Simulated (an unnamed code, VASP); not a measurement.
**SiRu in VASP and in the unnamed code**

```
CELL_PARAMETERS angstrom
2.93652 0.00000 0.00000
0.00000 2.93652 0.00000
0.00000 0.00000 2.93652
ATOMIC_POSITIONS crystal
Si 0.50000 0.50000 0.50000
Ru 0.00000 0.00000 0.00000
```

Alike in both runs: functional PBE; k mesh 18 × 18 × 18; occupations gaussian, width 0.1 eV; no spin polarisation.

The unnamed code relaxed the structure, and its values are those at the end. VASP's run is a single point on that final structure, the one shown.

|  | VASP | unnamed code |
| --- | --- | --- |
| version | VASP 6.6.1 | unnamed code |
| potentials or method | VASP PAW PBE potentials, release 64 (Si, Ru_pv) | scalar-relativistic, plane waves, PAW |
| plane-wave cutoff (eV) | 500 | 420 |
| valence electrons in the cell | 18 | 20 |

|  | VASP | unnamed code | unnamed code less VASP |
| --- | --- | --- | --- |
| gap on the k mesh at the Fermi level (eV) | none | none | - |
| pressure (GPa) | 0.0 | 0.0 | 0.00 |

A gap of «none» marks a metal or a gap that the smearing closes. VASP's potentials hold 18 valence electrons a cell and the unnamed code's 20, so a difference there can come from the potentials and not from the codes.

Time and hardware:

|  | VASP | unnamed code |
| --- | --- | --- |
| wall time | not given | 7.2 s |
| run on | 1 core | 1 thread |
| processor | Intel Xeon 8259CL | AMD EPYC 9R45 (Zen 5) |
| launch command | `mpirun -np 1 vasp_std > vasp.out` | `dft run input.yaml --threads 1 --pin off --max-ram 2560MiB --backend cpu --events-out ev --progress --plain --runs-dir out` |

Each time is that of a single run on a shared host, so it is rough. The unnamed code's time covers its whole relaxation, of 4 steps. The unnamed code was a development build.
